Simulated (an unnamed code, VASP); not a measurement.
**Lu in VASP and in the unnamed code**

INCAR

```
PREC = Accurate
ENCUT = 520
EDIFF = 1E-6
ISMEAR = -1
SIGMA = 0.1
LREAL = False
LASPH = True
NELM = 80
ALGO = Normal
ISIF = 2
LWAVE = False
LCHARG = True
GGA = PE
LELF = True
LVHAR = True
NBANDS = 18
```

KPOINTS

```
Automatic mesh
0
Gamma
  11 11 11
```

The input POSCAR:

```
Lu
1.0
    3.1638979853      0.0000000000      0.0000000000
    0.0000000000      3.1638979853      0.0000000000
    0.0000000000      0.0000000000      3.1638979853
Lu
1
Direct
    0.0000000000      0.0000000000      0.0000000000
```

Input for the unnamed code:

```yaml
crystal:
  lattice:
    - [3.1638979853, 0.0, 0.0]
    - [0.0, 3.1638979853, 0.0]
    - [0.0, 0.0, 3.1638979853]
  atoms:
    - { symbol: Lu, position: [0.0, 0.0, 0.0] }
hamiltonian:
  xc: pbe
  pseudopotentials:
    kind: paw
    paw:
      Lu: "pseudopotentials/Lu.paw"
basis:
  ecutwfc: 420
  fft_grid_basis: typed
kpoints:
  mp_grid: { grid: [11, 11, 11], shift: [0, 0, 0] }
magnetization:
  spin_polarized: false
scf:
  occupations: { method: fermi_dirac, width: 0.1 }
  lower_state_search: "off"
output:
  stress: true
```

Alike in both runs: task single point; functional PBE; k mesh 11 × 11 × 11; occupations fermi-dirac, width 0.1 eV; no spin polarisation.

|  | VASP | unnamed code |
| --- | --- | --- |
| version | VASP 6.6.1 | unnamed code |
| potentials or method | VASP PAW PBE potentials, release 64 (Lu) | plane waves (420 eV) with PAW, scalar-relativistic |
| plane-wave cutoff (eV) | 520 | 420 |
| valence electrons in the cell | 25 | 25 |

VASP gave:

```
pressure (GPa) : 1.4
```

**Question.** Which values does the unnamed code return?

**Answer.** Pressure (GPa): 1.2.

Spin-orbit coupling is off throughout.

Time and hardware:

|  | VASP | unnamed code |
| --- | --- | --- |
| wall time | not given | 2.2 s |
| run on | 1 core | 1 thread |
| processor | Intel Xeon Platinum 8259CL (Skylake/Cascade Lake) | Intel Xeon Platinum 8259CL (Skylake/Cascade Lake) |
| launch command | `mpirun -np 1 vasp_std > vasp.out` | `dft run input.yaml --threads 1 --pin off --max-ram 3584MiB --backend cpu --events-out ev --progress --plain --runs-dir out` |

Each time is that of a single run on a host shared with other jobs, which can slow it. A run may also have computed things that aren't shown. The unnamed code was a development build.
